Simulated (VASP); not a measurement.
# MgAl2C2 (P1) in VASP: notebook, part 2 of 2

VASP 6.6.1. Earlier steps stand in the parts before.

## Step 4: Single point, LDA

The input, INCAR:

```
PREC = Accurate
ENCUT = 600
EDIFF = 1E-6
ISMEAR = 1
SIGMA = 0.01
LREAL = False
LASPH = True
NELM = 120
ALGO = Normal
ISIF = 2
LWAVE = False
LCHARG = False
GGA = CA
NBANDS = 16
GGA_COMPAT = False
```

The input, KPOINTS:

```
regular mesh
0
Gamma
  4 4 2
```

The input, POSCAR:

```
MgAl2C2
1.0
    3.3770000000      0.0000000000      0.0000000000
   -1.6885000000      2.9245677900      0.0000000000
    0.0000000000      0.0000000000      5.8170000000
Mg Al C
1 2 2
Direct
   -0.0018275814     -0.0026788089     -0.0039812504
    0.3291275667      0.6704719577      0.3351610012
    0.6711184761      0.3306772342      0.6669856384
    0.3402973592      0.6656698676      0.7168608669
    0.6628482308      0.3371694338      0.2863728574
```

Potentials or basis: VASP PAW LDA potentials, release 64 (Mg, Al, C).

Launch:

```console
cat potpaw_LDA.64/Mg/POTCAR potpaw_LDA.64/Al/POTCAR potpaw_LDA.64/C/POTCAR > POTCAR
mpirun -np 1 vasp_std > vasp.out
```

OUTCAR:

```text
PREC = Accurate
   ENCUT = 600
   EDIFF = 1E-6
   ISMEAR = 1
   LREAL = False
   LASPH = True
   NELM = 120
   ISIF = 2
   GGA = CA

 ion  position               nearest neighbor table
   1  0.998  0.997  0.996-   4 2.52   4 2.54   4 2.55   5 2.57   5 2.58   5 2.60   3 2.72   3 2.73
                             3 2.75   2 2.76   2 2.78   2 2.79
   2  0.329  0.670  0.335-   5 1.97   5 1.97   5 1.97   4 2.22   3 2.73   3 2.73   1 2.76   3 2.78
                             1 2.78   1 2.79
   3  0.671  0.331  0.667-   4 1.97   4 1.97   4 1.98   5 2.21   1 2.72   2 2.73   2 2.73   1 2.73
                             1 2.75   2 2.78
   4  0.340  0.666  0.717-   3 1.97   3 1.97   3 1.98   2 2.22   1 2.52   1 2.54   1 2.55
[... 580 lines left out ...]
  -------------------------------------------------------------------------------------
  Total       -0.5633007     -0.5695081     -1.3662368     -0.2024908      0.0646950     -0.2515858
  in kB      -15.7093793    -15.8824932    -38.1017340     -5.6470824      1.8042213     -7.0162483
  external PRESSURE =     -23.2312022 kB  Pullay stress =       0.0000000 kB

 VOLUME and BASIS-vectors are now :
 -----------------------------------------------------------------------------
  energy-cutoff  :      600.00
  volume of cell :       57.45
      direct lattice vectors                 reciprocal lattice vectors
     3.377000000  0.000000000  0.000000000     0.296120817  0.170965433  0.000000000
    -1.688500000  2.924567790  0.000000000     0.000000000  0.341930867  0.000000000
     0.000000000  0.000000000  5.817000000     0.000000000  0.000000000  0.171909919

 POSITION                                       TOTAL-FORCE (eV/Angst)
 -----------------------------------------------------------------------------------
      1.68685      2.91673      5.79384         0.009609      0.026003      0.248253
     -0.02063      1.96084      1.94963         0.147644     -0.063750      1.502386
      1.70802      0.96709      3.87986        -0.053562      0.108279     -1.809433
      0.02520      1.94680      4.16998        -0.155246     -0.038421      1.303792
      1.66913      0.98607      1.66583         0.051555     -0.032111     -1.244998
 -----------------------------------------------------------------------------------
    total drift:                               -0.000058     -0.000028     -0.000017

  FREE ENERGIE OF THE ION-ELECTRON SYSTEM (eV)
  ---------------------------------------------------
  free  energy   TOTEN  =       -30.7179953614 eV

  energy  without entropy=      -30.7180756693  energy(sigma->0) =      -30.71802213
```

It took 18 s on 1 thread of Intel Xeon 8259CL, shared host; peak memory 0.17 GiB.

What came out:

- Free energy: -30.7180 eV
- Pressure: -2.3 GPa
- Largest force: 1.813 eV/Å
- Band gap on the k mesh: 1.97 eV (least direct gap 3.07 eV)

Forces on the atoms (eV/Å):
```
Mg   0.010  0.026  0.248
Al   0.148 -0.064  1.502
Al  -0.054  0.108 -1.809
C   -0.155 -0.038  1.304
C    0.052 -0.032 -1.245
```

Caveat: the k points lie up to 0.54 Å⁻¹ apart; forces of over 1 eV/Å act on the atoms, so gaps and moduli don't describe the material at rest. LDA gaps usually lie below the measured ones, often by a third to a half.

## Step 5: Single point, LDA

The input, INCAR:

```
SYSTEM = MgAl2C2
PREC = Accurate ; ENCUT = 600
EDIFF = 1E-6 ; ISMEAR = 1
SIGMA = 0.01 ; LREAL = .False.
LASPH = .True. ; NELM = 120
ALGO = Normal ; ISIF = 2
LWAVE = .False. ; LCHARG = .False.
NBANDS = 16 ; GGA_COMPAT = .False.
```

The input, KPOINTS:

```
Automatic mesh
0
Gamma
  4 4 2
  0 0 0
```

The input, POSCAR:

```
MgAl2C2
1.0
    3.3770000000      0.0000000000      0.0000000000
   -1.6885000000      2.9245677900      0.0000000000
    0.0000000000      0.0000000000      5.8170000000
Mg Al C
1 2 2
Direct
   -0.0018800481     -0.0027923968     -0.0036120116
    0.3296874159      0.6699148808      0.3317276850
    0.6700622707      0.3308603891      0.6695292944
    0.3425852164      0.6653755922      0.7183326724
    0.6617815666      0.3385335520      0.2861523421
```

Potentials or basis: VASP PAW LDA potentials, release 64 (Mg, Al, C).

Launch:

```console
cat potpaw_LDA.64/Mg/POTCAR potpaw_LDA.64/Al/POTCAR potpaw_LDA.64/C/POTCAR > POTCAR
mpirun -np 1 vasp_std > vasp.out
```

OUTCAR:

```text
SYSTEM = MgAl2C2
   PREC = Accurate
   ENCUT = 600
   EDIFF = 1E-6
   ISMEAR = 1
   LREAL = .False.
   LASPH = .True.
   NELM = 120
   ISIF = 2

 ion  position               nearest neighbor table
   1  0.998  0.997  0.996-   4 2.51   4 2.54   4 2.56   5 2.56   5 2.57   5 2.60   3 2.71   3 2.72
                             3 2.73   2 2.74   2 2.76   2 2.77
   2  0.330  0.670  0.332-   5 1.96   5 1.97   5 1.97   4 2.25   1 2.74   3 2.75   3 2.76   1 2.76
                             1 2.77   3 2.79
   3  0.670  0.331  0.670-   4 1.96   4 1.97   4 1.99   5 2.23   1 2.71   1 2.72   1 2.73   2 2.75
                             2 2.76   2 2.79
   4  0.343  0.665  0.718-   3 1.96   3 1.97   3 1.99   2 2.25   1 2.51   1 2.54   1 2.56
   5  0.662  0.339  0.286-   2 1.96   2 1.97   2 1.97   3 2.23   1 2.56   1 2.57   1 2.60

  LATTYP: Found a hexagonal cell.
 ALAT       =     3.3770000000
 C/A-ratio  =     1.7225347942

  Lattice vectors:

 A1 = (   3.3770000000,   0.0000000000,   0.0000000000)
 A2 = (  -1.6885000000,   2.9245677900,   0.0000000000)
 A3 = (   0.0000000000,   0.0000000000,   5.8170000000)

Analysis of symmetry for initial positions (statically):
=====================================================================
 Subroutine PRICEL returns:
 Original cell was already a primitive cell.

 Routine SETGRP: Setting up the symmetry group for a
 hexagonal supercell.

 Subroutine GETGRP returns: Found  1 space group operations
 (whereof  1 operations were pure point group operations)
 out of a pool of 24 trial point group operations.

The static configuration has the point symmetry C_1 .

Analysis of symmetry for dynamics (positions and initial velocities):
=====================================================================
 Subroutine PRICEL returns:
 Original cell was already a primitive cell.

 Routine SETGRP: Setting up the symmetry group for a
 hexagonal supercell.

 Subroutine GETGRP returns: Found  1 space group operations
 (whereof  1 operations were pure point group operations)
 out of a pool of 24 trial point group operations.

The dynamic configuration has the point symmetry C_1 .

 Subroutine INISYM returns: Found  1 space group operations
 (whereof  1 operations are pure point group operations),
 and found     1 'primitive' translations

----------------------------------------------------------------------------------------

                                     Primitive cell

  volume of cell :      57.4502

  direct lattice vectors                    reciprocal lattice vectors
     3.377000000  0.000000000  0.000000000     0.296120817  0.170965433  0.000000000
    -1.688500000  2.924567790  0.000000000     0.000000000  0.341930867  0.000000000
     0.000000000  0.000000000  5.817000000     0.000000000  0.000000000  0.171909919

  length of vectors
     3.377000000  3.377000001  5.817000000     0.341930867  0.341930867  0.171909919

  position of ions in fractional coordinates (direct lattice)
     0.998119952  0.997207603  0.996387988
     0.329687416  0.669914881  0.331727685
     0.670062271  0.330860389  0.669529294
     0.342585216  0.665375592  0.718332672
     0.661781567  0.338533552  0.286152342

  ion indices of the primitive-cell ions
   primitive index   ion index
                 1           1
                 2           2
[... 35 lines left out ...]
 -0.250000  0.250000  0.000000      2.000000
  0.500000  0.000000  0.000000      1.000000
  0.000000  0.500000  0.000000      1.000000
[... 12 lines left out ...]
 -0.250000  0.500000  0.500000      2.000000
  0.500000  0.250000  0.500000      2.000000
   k-points           NKPTS =     20   k-points in BZ     NKDIM =     20   number of bands    NBANDS=     16
   number of dos      NEDOS =    301   number of ions     NIONS =      5
   total plane-waves  NPLWV =  37632
   dimension x,y,z NGX =    28 NGY =   28 NGZ =   48
   dimension x,y,z NGXF=    56 NGYF=   56 NGZF=   96
   ions per type =               1   2   2
   NGX,Y,Z   is equivalent  to a cutoff of  13.78, 13.78, 13.72 a.u.
   NGXF,Y,Z  is equivalent  to a cutoff of  27.57, 27.57, 27.44 a.u.
 SYSTEM =  MgAl2C2
   PREC   = accura    normal or accurate (medium, high low for compatibility)
   ISTART =      0    job   : 0-new  1-cont  2-samecut
   ICHARG =      2    charge: 1-file 2-atom 10-const
   ISPIN  =      1    spin polarized calculation?
   LNONCOLLINEAR =      F non collinear calculations
   LSORBIT =      F    spin-orbit coupling
   LASPH  =      T    aspherical Exc in radial PAW
   ENCUT  =  600.0 eV  44.10 Ry    6.64 a.u.   6.74  6.74 11.62*2*pi/ulx,y,z
   NELM   =    120;   NELMIN=  2; NELMDL= -5     # of ELM steps
   EDIFF  = 0.1E-05   stopping-criterion for ELM
   LREAL  =      F    real-space projection
   EDIFFG = 0.1E-04   stopping-criterion for IOM
   NSW    =      0    number of steps for IOM
   IBRION =     -1    ionic relax: 0-MD 1-quasi-New 2-CG
   NFREE  =      0    steps in history (QN), initial steepest desc. (CG)
   ISIF   =      2    stress and relaxation
   ISYM   =      2    0-nonsym 1-usesym 2-fastsym
   POTIM  = 0.5000    time-step for ionic-motion
   TEBEG  =    0.0;   TEEND  =   0.0 temperature during run
   PSTRESS=    0.0 pullay stress
   NELECT =      16.0000    total number of electrons
   NUPDOWN=      -1.0000    fix difference up-down
   EMIN   =  10.00;   EMAX   =-10.00  energy-range for DOS
   EFERMI =   0.00;   METHOD = LEGACY
   ISMEAR =     1;   SIGMA  =   0.01  broadening in eV -4-tet -1-fermi 0-gaus
   EFERMI_NEDOS =   21; number of points for ismear=-14 and -15
   IALGO  =     38    algorithm
   IMIX   =      4    mixing-type and parameters
     AMIX     =   0.40;   BMIX     =  1.00
     AMIX_MAG =   1.60;   BMIX_MAG =  1.00
  volume/ion in A,a.u.               =      11.49        77.54
  Fermi-wavevector in a.u.,A,eV,Ry     =   1.069098  2.020302 15.551061  1.142971
  Thomas-Fermi vector in A             =   2.204767
   LORBIT       =      0    0 simple, 1 ext, 2 COOP (PROOUT), +10 PAW based schemes
   GGA     = CA    functional components
   LHFCALC =     F    Hartree Fock is set to
   AEXX    =    0.0000 exact exchange contribution
   IVDW    =     0    specifies the selected vdW correction
   LEPSILON=     F    determine dielectric tensor
   LRPA    =     F    only Hartree local field effects (RPA)
 non-spin polarized calculation
 Methfessel and Paxton  Order N= 1 SIGMA  =   0.01
  energy-cutoff  :      600.00
  volume of cell :       57.45
 maximum number of plane-waves:      1940
 NGX is ok and might be reduce to    28

 number of electron      16.0000001 magnetization

 Free energy of the ion-electron system (eV)
  ---------------------------------------------------
  ext. energy  EPLUGINS =         0.00000000
  ---------------------------------------------------
  free energy    TOTEN  =       -30.66790418 eV

  energy without entropy =      -30.66790418  energy(sigma->0) =      -30.66790418

 E-fermi :   6.5384     XC(G=0): -10.9502

 val. band max:        6.4844267613   @ k =   0.2500   0.0000   0.0000
 cond. band min:       8.4066590999   @ k =   0.5000   0.5000   0.5000
 fundamental gap:      1.9222323386
 Fermi energy:         6.5383831671

 k-point     1 :       0.0000    0.0000    0.0000
  band No.  band energies     occupation
      1      -6.5551      2.00000
      2      -4.0575      2.00000
      3       0.0996      2.00000
      4       5.3435      2.00000
      5       5.4225      2.00000
      6       6.2390      2.00000
[... 357 lines left out ...]
      3       0.7212      2.00000
      4       1.3707      2.00000
      5       2.4646      2.00000
      6       3.2634      2.00000
[... 8 lines left out ...]
     15      15.1399      0.00000
     16      15.4920      0.00000

------------------------ aborting loop because EDIFF is reached ----------------------------------------

  FORCE on cell =-STRESS in cart. coord.  units (eV):
  Direction    XX          YY          ZZ          XY          YZ          ZX
  --------------------------------------------------------------------------------------
  -------------------------------------------------------------------------------------
  Total       -0.4397245     -0.6261826     -1.3846557     -0.4294420      0.1111638     -0.3439317
  in kB      -12.2630776    -17.4630371    -38.6154020    -11.9763168      3.1001468     -9.5915994
  external PRESSURE =     -22.7805056 kB  Pullay stress =       0.0000000 kB

 VOLUME and BASIS-vectors are now :
 -----------------------------------------------------------------------------
  energy-cutoff  :      600.00
  volume of cell :       57.45
      direct lattice vectors                 reciprocal lattice vectors
     3.377000000  0.000000000  0.000000000     0.296120817  0.170965433  0.000000000
    -1.688500000  2.924567790  0.000000000     0.000000000  0.341930867  0.000000000
     0.000000000  0.000000000  5.817000000     0.000000000  0.000000000  0.171909919

 POSITION                                       TOTAL-FORCE (eV/Angst)
 -----------------------------------------------------------------------------------
      1.68687      2.91640      5.79599         0.008277      0.026981      0.198434
     -0.01780      1.95921      1.92966         0.012261      0.020639      1.750870
      1.70414      0.96762      3.89465         0.127963      0.080898     -1.973379
      0.03342      1.94594      4.17854        -0.334624     -0.013065      1.287861
      1.66322      0.99006      1.66455         0.186123     -0.115452     -1.263786
 -----------------------------------------------------------------------------------
    total drift:                                0.000014      0.000044      0.000035

  FREE ENERGIE OF THE ION-ELECTRON SYSTEM (eV)
  ---------------------------------------------------
  free  energy   TOTEN  =       -30.6679041814 eV

  energy  without entropy=      -30.6679041814  energy(sigma->0) =      -30.66790418
```

Wall time 18 s (1 thread of Intel Xeon 8259CL, shared host); peak memory 0.17 GiB.

What came out:

```
Free energy            : -30.6679 eV
Pressure               : -2.3 GPa
Largest force          : 1.979 eV/Å
Band gap on the k mesh : 1.92 eV (least direct gap 3.11 eV)
```

Forces on the atoms (eV/Å):
```
Mg   0.008  0.027  0.198
Al   0.012  0.021  1.751
Al   0.128  0.081 -1.973
C   -0.335 -0.013  1.288
C    0.186 -0.115 -1.264
```

Stress tensor (GPa, compression positive):
```
-1.23 -1.20 -0.96
-1.20 -1.75  0.31
-0.96  0.31 -3.86
```

Levels at points of the mesh, in eV from the valence-band top:
| k point | band 5 | band 6 | band 7 | band 8 | band 9 | band 10 | band 11 | band 12 |
| --- | --- | --- | --- | --- | --- | --- | --- | --- |
| (0.00, 0.00, 0.00) | -1.06 | -0.25 | -0.22 | -0.05 | 3.08 | 4.68 | 6.57 | 6.72 |
| (0.50, 0.00, 0.00) | -3.57 | -2.56 | -1.91 | -1.07 | 2.05 | 3.96 | 4.49 | 6.79 |
| (0.00, 0.50, 0.00) | -3.55 | -2.54 | -1.95 | -1.06 | 2.07 | 3.98 | 4.54 | 6.72 |
| (0.50, 0.50, 0.00) | -3.49 | -2.53 | -2.06 | -1.05 | 2.10 | 4.01 | 4.69 | 6.63 |
| (0.00, 0.00, 0.50) | -0.98 | -0.92 | -0.42 | -0.40 | 4.48 | 5.48 | 5.65 | 6.60 |
| (0.50, 0.00, 0.50) | -2.35 | -1.77 | -1.46 | -1.35 | 2.02 | 3.15 | 3.83 | 4.61 |
| (0.00, 0.50, 0.50) | -2.34 | -1.74 | -1.46 | -1.33 | 1.99 | 3.14 | 3.82 | 4.60 |
| (0.50, 0.50, 0.50) | -2.33 | -1.65 | -1.40 | -1.38 | 1.92 | 3.12 | 3.77 | 4.57 |

Caveat: the k points lie up to 0.54 Å⁻¹ apart; forces of over 1 eV/Å act on the atoms, so gaps and moduli don't describe the material at rest. A hybrid or GW would open this gap; LDA tends to underestimate it.

## Step 6: The runs side by side

```csv
cell,gap on the mesh (eV),pressure (GPa),largest force (eV/Å)
"as given, atomic positions A",2.05,-2.7,1.39
"as given, atomic positions B",2.03,-2.5,1.61
"as given, atomic positions C",1.97,-2.3,1.81
"as given, atomic positions D",1.92,-2.3,1.98
```

Alike in all rows: task single point; level LDA; potentials or basis VASP PAW LDA potentials, release 64 (Mg, Al, C); no spin polarisation; k mesh 4 × 4 × 2; cutoff (eV) 600; smearing methfessel-paxton 0.01 eV.

Caveats: all runs use coarse meshes; forces of over 1 eV/Å act on the atoms, so gaps and moduli don't describe the material at rest.

Total energies depend on the potentials used, so only differences within one code and one set of settings carry meaning.
